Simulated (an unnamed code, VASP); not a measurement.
## One calculation of Si2W, two programs

```
Si W
1.0
    -1.60600    1.60600    4.01880
     1.60600   -1.60600    4.01880
     1.60600    1.60600   -4.01880
Si W
2 1
Direct
  0.33300 0.33300 0.00000
  0.66700 0.66700 0.00000
  0.00000 0.00000 0.00000
```

Change from the starting cell: zz strain of +2 %.

Alike in both runs: task single point; functional PBEsol; k mesh 18 × 18 × 18; occupations fermi-dirac, width 0.03 eV; no spin polarisation.

|  | VASP | unnamed code |
| --- | --- | --- |
| version | VASP 6.6.1 | unnamed code |
| potentials or method | VASP PAW PBE potentials, release 64 (Si, W_sv), cutoff 520 eV | all-electron LAPW, scalar-relativistic |

```tsv
	VASP	unnamed code	unnamed code less VASP
pressure (GPa)	-7.7	-7.9	-0.25
traceless stress, the component that is largest in VASP (GPa)	-7.00	-6.96	+0.036
rms of the force components (eV/Å)	0.149	0.152	+0.0032
```

VASP's potentials were made for PBE, not for PBEsol. Atom by atom the forces differ by 0.003 eV/Å (rms over components). The unnamed code ran all-electron here, and VASP with PAW potentials.

Spin-orbit coupling is off throughout.

Time and hardware:

|  | VASP | unnamed code |
| --- | --- | --- |
| wall time | not given | 246 s |
| run on | 1 core | 1 thread |
| processor | Intel Xeon 8259CL | Arm Neoverse V1 |
| launch command | `mpirun -np 1 vasp_std > vasp.out` | `dft run input.yaml --threads 1 --pin off --max-ram 4096MiB --backend cpu --events-out ev --progress --plain --runs-dir out` |

Each time is that of a single run on a host shared with other jobs, which can slow it. A run may also have computed things that aren't shown. The unnamed code was a development build. These times show the scale of the cost.
